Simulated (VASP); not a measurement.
# Ru (P2_1/m) in VASP: a series of runs

Ru is run at these levels: LDA; tasks: single point.

All numbers are computed with VASP 6.6.1; they aren't measurements. Logs are shortened: lines on timing, memory, paths and dates and some standing lists are left out, and cuts for length are marked.

### 1 The cell of the first run

The structure is monoclinic, space group P2_1/m (No. 11). The conventional cell has a = 2.548 Å, b = 4.074 Å, c = 2.623 Å, α = 90.00°, β = 114.77°, γ = 90.00°. Within 3.3 Å of Ru (site symmetry m) lie 12 Ru at 2.53 to 2.79 Å.

### 2 Single point, LDA

The input, INCAR:

```
  ALGO = Normal
  EDIFF = 1E-6
  ENCUT = 500
  GGA_COMPAT = F
  ISIF = 2
  ISMEAR = 0
  LASPH = T
  LCHARG = T
  LELF = T
  LREAL = F
  LVHAR = T
  LWAVE = F
  NBANDS = 21
  NELM = 120
  PREC = Accurate
  SIGMA = 0.1
```

The input, KPOINTS:

```
k-points
0
Gamma
  9 5 36
```

The input, POSCAR:

```
Ru
1.0
    4.0741617928      0.0000000000      0.0000000000
    0.0000000000      6.6367525889     -0.0290200909
    0.0000000000     -2.3743338005      0.9245572209
Ru
2
Direct
    0.2500000000      0.3247170575      0.3192377728
    0.7500000000      0.6752829425      0.6807622272
```

Potentials or basis: VASP PAW LDA potentials, release 64 (Ru_pv).

Launch:

```console
$ cat potpaw_LDA.64/Ru_pv/POTCAR > POTCAR
$ mpirun -np 1 vasp_std > vasp.out
```

OUTCAR:

```text
EDIFF = 1E-6
   ENCUT = 500
   ISIF = 2
   ISMEAR = 0
   LASPH = T
   LREAL = F
   NELM = 120
   PREC = Accurate

 ion  position               nearest neighbor table
   1  0.250  0.325  0.319-   2 2.53   2 2.53   2 2.56   2 2.56
   2  0.750  0.675  0.681-   1 2.53   1 2.53   1 2.56   1 2.56

  LATTYP: Found a simple monoclinic cell.
 ALAT       =     2.5479927494
 B/A-ratio  =     1.5989691469
 C/A-ratio  =     1.0292491884
 COS(beta)  =    -0.4190504839

  Lattice vectors:

 A1 = (   0.0000000000,  -2.3743338005,   0.9245572209)
 A2 = (   4.0741617928,   0.0000000000,   0.0000000000)
 A3 = (   0.0000000000,   1.8880849879,   1.8200943509)

Analysis of symmetry for initial positions (statically):
=====================================================================
 Subroutine PRICEL returns:
 Original cell was already a primitive cell.

 Routine SETGRP: Setting up the symmetry group for a
 simple monoclinic supercell.

 Subroutine GETGRP returns: Found  4 space group operations
 (whereof  2 operations were pure point group operations)
 out of a pool of  4 trial point group operations.

The static configuration has the point symmetry S_2 .
 The point group associated with its full space group is C_2h.

Analysis of symmetry for dynamics (positions and initial velocities):
=====================================================================
 Subroutine PRICEL returns:
 Original cell was already a primitive cell.

 Routine SETGRP: Setting up the symmetry group for a
 simple monoclinic supercell.

 Subroutine GETGRP returns: Found  4 space group operations
 (whereof  2 operations were pure point group operations)
 out of a pool of  4 trial point group operations.

The dynamic configuration has the point symmetry S_2 .
 The point group associated with its full space group is C_2h.

 Subroutine INISYM returns: Found  4 space group operations
 (whereof  2 operations are pure point group operations),
 and found     1 'primitive' translations

----------------------------------------------------------------------------------------

                                     Primitive cell

  volume of cell :      24.7186

  direct lattice vectors                    reciprocal lattice vectors
     4.074161793  0.000000000  0.000000000     0.245449261  0.000000000  0.000000000
     0.000000000  6.636752589 -0.029020091     0.000000000  0.152387297  0.391342258
     0.000000000 -2.374333801  0.924557221     0.000000000  0.004783147  1.093882309

  length of vectors
     4.074161793  6.636816036  2.547992749     0.245449261  0.419965059  1.093892767

  position of ions in fractional coordinates (direct lattice)
     0.250000000  0.324717058  0.319237773
     0.750000000  0.675282942  0.680762227

  ion indices of the primitive-cell ions
   primitive index   ion index
                 1           1
                 2           2

----------------------------------------------------------------------------------------

 KPOINTS: k-points

Automatic generation of k-mesh.
 Grid dimensions read from file:
 generate k-points for:    9    5   36

 Generating k-lattice:

  Cartesian coordinates                     Fractional coordinates (reciprocal lattice)
     0.027272140  0.000000000  0.000000000     0.111111111  0.000000000  0.000000000
     0.000000000  0.030477459  0.078268452     0.000000000  0.200000000  0.000000000
     0.000000000  0.000132865  0.030385620     0.000000000  0.000000000  0.027777778

  Length of vectors
     0.027272140  0.083993012  0.030385910

  Shift w.r.t. Gamma in fractional coordinates (k-lattice)
     0.000000000  0.000000000  0.000000000

 Subroutine IBZKPT returns following result:
 ===========================================

 Found    455 irreducible k-points:

 Following reciprocal coordinates:
            Coordinates               Weight
  0.000000  0.000000  0.000000      1.000000
  0.111111  0.000000  0.000000      2.000000
  0.222222  0.000000  0.000000      2.000000
  0.333333  0.000000  0.000000      2.000000
  0.444444  0.000000  0.000000      2.000000
  0.000000  0.200000  0.000000      2.000000
[... 16 lines left out ...]
  0.222222  0.200000  0.027778      4.000000
  0.333333  0.200000  0.027778      4.000000
 [... further k-points ...]
   k-points           NKPTS =    455   k-points in BZ     NKDIM =    455   number of bands    NBANDS=     21
   number of dos      NEDOS =    301   number of ions     NIONS =      2
   total plane-waves  NPLWV =  28800
   dimension x,y,z NGX =    30 NGY =   48 NGZ =   20
   dimension x,y,z NGXF=    60 NGYF=   96 NGZF=   40
   ions per type =               2
   NGX,Y,Z   is equivalent  to a cutoff of  12.24, 12.02, 13.05 a.u.
   NGXF,Y,Z  is equivalent  to a cutoff of  24.48, 24.05, 26.10 a.u.
 SYSTEM =  unknown system
   PREC   = accura    normal or accurate (medium, high low for compatibility)
   ISTART =      0    job   : 0-new  1-cont  2-samecut
   ICHARG =      2    charge: 1-file 2-atom 10-const
   ISPIN  =      1    spin polarized calculation?
   LNONCOLLINEAR =      F non collinear calculations
   LSORBIT =      F    spin-orbit coupling
   LASPH  =      T    aspherical Exc in radial PAW
   ENCUT  =  500.0 eV  36.75 Ry    6.06 a.u.   7.43 12.10  4.65*2*pi/ulx,y,z
   NELM   =    120;   NELMIN=  2; NELMDL= -5     # of ELM steps
   EDIFF  = 0.1E-05   stopping-criterion for ELM
   LREAL  =      F    real-space projection
   EDIFFG = 0.1E-04   stopping-criterion for IOM
   NSW    =      0    number of steps for IOM
   IBRION =     -1    ionic relax: 0-MD 1-quasi-New 2-CG
   NFREE  =      0    steps in history (QN), initial steepest desc. (CG)
   ISIF   =      2    stress and relaxation
   ISYM   =      2    0-nonsym 1-usesym 2-fastsym
   POTIM  = 0.5000    time-step for ionic-motion
   TEBEG  =    0.0;   TEEND  =   0.0 temperature during run
   PSTRESS=    0.0 pullay stress
   NELECT =      28.0000    total number of electrons
   NUPDOWN=      -1.0000    fix difference up-down
   EMIN   =  10.00;   EMAX   =-10.00  energy-range for DOS
   EFERMI =   0.00;   METHOD = LEGACY
   ISMEAR =     0;   SIGMA  =   0.10  broadening in eV -4-tet -1-fermi 0-gaus
   EFERMI_NEDOS =   21; number of points for ismear=-14 and -15
   IALGO  =     38    algorithm
   IMIX   =      4    mixing-type and parameters
     AMIX     =   0.40;   BMIX     =  1.00
     AMIX_MAG =   1.60;   BMIX_MAG =  1.00
  volume/ion in A,a.u.               =      12.36        83.40
  Fermi-wavevector in a.u.,A,eV,Ry     =   1.706553  3.224917 39.624555  2.912323
  Thomas-Fermi vector in A             =   2.785568
   LORBIT       =      0    0 simple, 1 ext, 2 COOP (PROOUT), +10 PAW based schemes
   GGA     = CA    functional components
   LHFCALC =     F    Hartree Fock is set to
   AEXX    =    0.0000 exact exchange contribution
   IVDW    =     0    specifies the selected vdW correction
   LEPSILON=     F    determine dielectric tensor
   LRPA    =     F    only Hartree local field effects (RPA)
 non-spin polarized calculation
 Gauss-broadening in eV      SIGMA  =   0.10
  energy-cutoff  :      500.00
  volume of cell :       24.72
 maximum number of plane-waves:       647
 NGX is ok and might be reduce to    30

 number of electron      28.0000005 magnetization

 Free energy of the ion-electron system (eV)
  ---------------------------------------------------
  ext. energy  EPLUGINS =         0.00000000
  ---------------------------------------------------
  free energy    TOTEN  =       -21.04905392 eV

  energy without entropy =      -21.04218339  energy(sigma->0) =      -21.04561866

 E-fermi :  14.5488     XC(G=0): -14.9568

 val. band max:       14.5480071152   @ k =   0.4444   0.4000   0.0000
 cond. band min:      14.5519617592   @ k =   0.2222  -0.4000   0.2778
 fundamental gap:      0.0039546440
 Fermi energy:        14.5487636093

 k-point     1 :       0.0000    0.0000    0.0000
  band No.  band energies     occupation
      1     -29.3915      2.00000
      2     -28.1919      2.00000
      3     -28.0185      2.00000
      4     -27.8977      2.00000
      5     -27.7807      2.00000
      6     -27.7465      2.00000
[... 13 lines left out ...]
     20      24.4342      0.00000
     21      26.3899      0.00000

 k-point     2 :       0.1111    0.0000    0.0000
  band No.  band energies     occupation
      1     -29.3454      2.00000
      2     -28.1834      2.00000
      3     -28.0125      2.00000
      4     -27.9066      2.00000
      5     -27.7985      2.00000
      6     -27.7879      2.00000
[... 13 lines left out ...]
     20      24.4342      0.00000
     21      27.0412      0.00000

 k-point     3 :       0.2222    0.0000    0.0000
  band No.  band energies     occupation
      1     -29.2115      2.00000
      2     -28.1593      2.00000
      3     -28.0055      2.00000
      4     -27.9359      2.00000
      5     -27.9323      2.00000
      6     -27.8083      2.00000
[... 13 lines left out ...]
     20      24.4342      0.00000
     21      28.5303      0.00000

 k-point     4 :       0.3333    0.0000    0.0000
  band No.  band energies     occupation
      1     -29.0034      2.00000
      2     -28.1937      2.00000
      3     -28.1127      2.00000
      4     -27.9716      2.00000
      5     -27.9531      2.00000
      6     -27.8395      2.00000
[... 13 lines left out ...]
     20      24.4342      0.00000
     21      28.4455      0.00000

 k-point     5 :       0.4444    0.0000    0.0000
  band No.  band energies     occupation
      1     -28.7432      2.00000
      2     -28.4603      2.00000
      3     -28.0698      2.00000
      4     -28.0195      2.00000
      5     -27.9174      2.00000
      6     -27.8775      2.00000
[... 13 lines left out ...]
     20      24.4340      0.00000
     21      28.7539      0.00000
[... 382 lines left out ...]
     20      24.4340      0.00000
     21      25.7412      0.00000

 k-point    22 :       0.1111    0.2000    0.0278
  band No.  band energies     occupation
      1     -29.1074      2.00000
      2     -28.5942      2.00000
      3     -28.4244      2.00000
      4     -28.1589      2.00000
      5     -27.9278      2.00000
      6     -27.8399      2.00000
[... 13 lines left out ...]
     20      24.4340      0.00000
     21      26.6516      0.00000

 k-point    23 :       0.2222    0.2000    0.0278
  band No.  band energies     occupation
      1     -29.0921      2.00000
      2     -28.5539      2.00000
      3     -28.4736      2.00000
      4     -28.1290      2.00000
      5     -27.9444      2.00000
      6     -27.8614      2.00000
[... 13 lines left out ...]
     20      24.4340      0.00000
     21      27.6536      0.00000

 k-point    24 :       0.3333    0.2000    0.0278
  band No.  band energies     occupation
      1     -29.0442      2.00000
      2     -28.6912      2.00000
      3     -28.3428      2.00000
      4     -28.0832      2.00000
      5     -27.9945      2.00000
      6     -27.9010      2.00000
[... 13 lines left out ...]
     20      24.4339      0.00000
     21      28.4321      0.00000

 [... further k-points ...]

------------------------ aborting loop because EDIFF is reached ----------------------------------------

  FORCE on cell =-STRESS in cart. coord.  units (eV):
  Direction    XX          YY          ZZ          XY          YZ          ZX
  --------------------------------------------------------------------------------------
  -------------------------------------------------------------------------------------
  Total        5.6322371      7.4264805      0.1742900      0.0000000     -0.0326189      0.0000000
  in kB      365.0633266    481.3603665     11.2969100      0.0000000     -2.1142485      0.0000000
  external PRESSURE =     285.9068677 kB  Pullay stress =       0.0000000 kB

 VOLUME and BASIS-vectors are now :
 -----------------------------------------------------------------------------
  energy-cutoff  :      500.00
  volume of cell :       24.72
      direct lattice vectors                 reciprocal lattice vectors
     4.074161793  0.000000000  0.000000000     0.245449261  0.000000000  0.000000000
     0.000000000  6.636752589 -0.029020091     0.000000000  0.152387297  0.391342258
     0.000000000 -2.374333801  0.924557221     0.000000000  0.004783147  1.093882309

 POSITION                                       TOTAL-FORCE (eV/Angst)
 -----------------------------------------------------------------------------------
      1.01854      1.39709      0.28573         0.000000     -0.011236     -0.007002
      3.05562      2.86533      0.60981         0.000000      0.011236      0.007002
 -----------------------------------------------------------------------------------
    total drift:                                0.000000     -0.000000      0.000000

  FREE ENERGIE OF THE ION-ELECTRON SYSTEM (eV)
  ---------------------------------------------------
  free  energy   TOTEN  =       -21.0490539242 eV

  energy  without entropy=      -21.0421833918  energy(sigma->0) =      -21.04561866
```

Wall time 8.9 min (1 thread of Intel Xeon 8481C, shared host); peak memory 0.3 GiB.

Results:

```yaml
Free_energy: -21.0491 eV
Pressure: 28.6 GPa
Largest_force: 0.013 eV/Å
Band_gap_on_the_k_mesh: zero (bands 14 and 15 overlap by 3.30 eV)
```

Forces on the atoms (eV/Å):
```
Ru   0.000 -0.011 -0.007
Ru   0.000  0.011  0.007
```

Stress tensor (GPa, compression positive):
```
36.51  0.00  0.00
 0.00 48.14 -0.21
 0.00 -0.21  1.13
```

Levels at points of the mesh, in eV from the Fermi level:
```
           k point  band 11  band 12  band 13  band 14  band 15  band 16  band 17  band 18
(0.00, 0.00, 0.00)    -2.53    -2.29    -1.90    -1.48    -1.25     1.32     1.42     1.75
(0.00, 0.00, 0.50)    -2.19    -2.17    -1.77     1.10     1.62     2.33     4.66     6.68
```

Caveat: the stress differs along the axes, from 1 to 48 GPa.

### 3 Single point, LDA

This run uses another cell than the first one, of 12.57 Å³/atom.

The input, INCAR:

```
PREC     = Accurate       # precision mode
ENCUT    = 500            # plane-wave cutoff, eV
EDIFF    = 1E-6           # SCF threshold, eV
ISMEAR   = 0              # smearing method
SIGMA    = 0.1            # smearing width, eV
LREAL    = F              # projectors in reciprocal space
LASPH    = T              # aspherical terms in the spheres
NELM     = 120            # most SCF steps
ALGO     = Normal         # electronic algorithm
ISIF     = 2              # what is computed and relaxed
LWAVE    = F              # write WAVECAR
LCHARG   = F              # write CHGCAR
GGA      = CA             # functional
NBANDS   = 21             # bands
GGA_COMPAT= F
```

The input, KPOINTS:

```
Automatic mesh
0
Gamma
  9 5 36
```

The input, POSCAR:

```
Ru
1.0
    4.0741617928      0.0000000000      0.0000000000
    0.0000000000      6.6368160357      0.0000000000
    0.0000000000     -2.3702914413      0.9296587596
Ru
2
Direct
    0.2500000000      0.3333333333      0.3333333333
    0.7500000000      0.6666666667      0.6666666667
```

Potentials or basis: VASP PAW LDA potentials, release 64 (Ru_pv).

Launch:

```console
$ cat potpaw_LDA.64/Ru_pv/POTCAR > POTCAR
$ mpirun -np 1 vasp_std > vasp.out
```

Run time: 4.1 min. Hardware: 1 thread of Intel Xeon 8481C, shared host; peak memory 0.3 GiB.

The run converged. Its results:

- Free energy: -21.0208 eV
- Pressure: 22.6 GPa
- Largest force: 0.570 eV/Å
- Band gap on the k mesh: zero (bands 14 and 15 overlap by 3.05 eV)

Forces in eV/Å, atoms in the order of the input:
```
Ru   0.000 -0.504 -0.266
Ru   0.000  0.504  0.266
```

Stress tensor (GPa, compression positive):
```
31.83  0.00  0.00
 0.00 45.04 -2.96
 0.00 -2.96 -9.04
```

Levels at points of the mesh, in eV from the Fermi level:
| k point | band 12 | band 13 | band 14 | band 15 | band 16 | band 17 |
| --- | --- | --- | --- | --- | --- | --- |
| (0.00, 0.00, 0.00) | -2.15 | -1.75 | -1.64 | -1.05 | 0.98 | 1.60 |
| (0.00, 0.00, 0.50) | -1.95 | -1.64 | 0.93 | 1.48 | 2.29 | 4.55 |

Caveat: the stress differs along the axes, from -9 to 45 GPa.
